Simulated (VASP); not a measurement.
A run of VASP 6.6.1 is set up as follows.

POSCAR

```
TePtS
1.0
    3.9584753179      0.0000000000      0.0000000000
   -1.9792376589      3.4281401856      0.0000000000
    0.0000000000      0.0000000000     30.5757022432
Pt S Te
1 1 1
Direct
    0.3333333333      0.6666666667      0.2936470888
    0.6666666667      0.3333333333      0.3364156201
    0.6666666667      0.3333333333      0.2529914164
```

The input INCAR.step1:

```
SYSTEM = TePtS
  PREC = Accurate
  ENCUT = 520
  EDIFF = 1E-5
  ISMEAR = 0
  SIGMA = 0.01
  LREAL = .False.
  LASPH = .True.
  NELM = 60
  ALGO = Normal
  ISIF = 2
  LWAVE = .True.
  LCHARG = .False.
  LDIPOL = .True.
  IDIPOL = 3
  DIPOL = 0.5 0.5 0.294
  GGA = PE
  NBANDS = 18
```

The input INCAR.step2:

```
SYSTEM = TePtS
  PREC = Accurate
  ENCUT = 520
  EDIFF = 1E-6
  ISMEAR = 0
  SIGMA = 0.01
  LREAL = .False.
  LASPH = .True.
  NELM = 60
  ALGO = Normal
  ISIF = 2
  LWAVE = .False.
  LCHARG = .False.
  LDIPOL = .True.
  IDIPOL = 3
  DIPOL = 0.5 0.5 0.294
  GGA = PE
  LHFCALC = .True.
  HFSCREEN = 0.2079
  PRECFOCK = Normal
  ISTART = 1
  NBANDS = 18
```

File KPOINTS:

```
Automatic mesh
0
Gamma
  6 6 1
  0 0 0
```

Potentials or basis: VASP PAW PBE potentials, release 64 (Pt, S, Te).

Command:

```console
$ cat potpaw_PBE.64/Pt/POTCAR potpaw_PBE.64/S/POTCAR potpaw_PBE.64/Te/POTCAR > POTCAR
$ cp INCAR.step1 INCAR
$ mpirun -np 1 vasp_std > vasp.out
$ cp INCAR.step2 INCAR
$ mpirun -np 1 vasp_std > vasp.out
```

Predict the band gap on the k mesh.

0.97 eV (least direct gap 1.29 eV).

Predict the largest force.

0.500 eV/Å.

Forces in eV/Å, atoms in the order of the input:
```
Pt   0.000  0.000  0.202
S    0.000  0.000 -0.500
Te   0.000  0.000  0.298
```

Caveat: the cell differs from its parent crystal (strain +2.5%); the PAW data sets were made with another functional, which shifts forces and pressure a little; spin-orbit coupling is left out, which moves the levels of the heavy elements.

Time and hardware: the HSE06 single point behind this (3 atoms in its input) needed 28 min on one MPI rank of AMD EPYC 7R13 (Zen 3). The host was shared, so the time is rough.
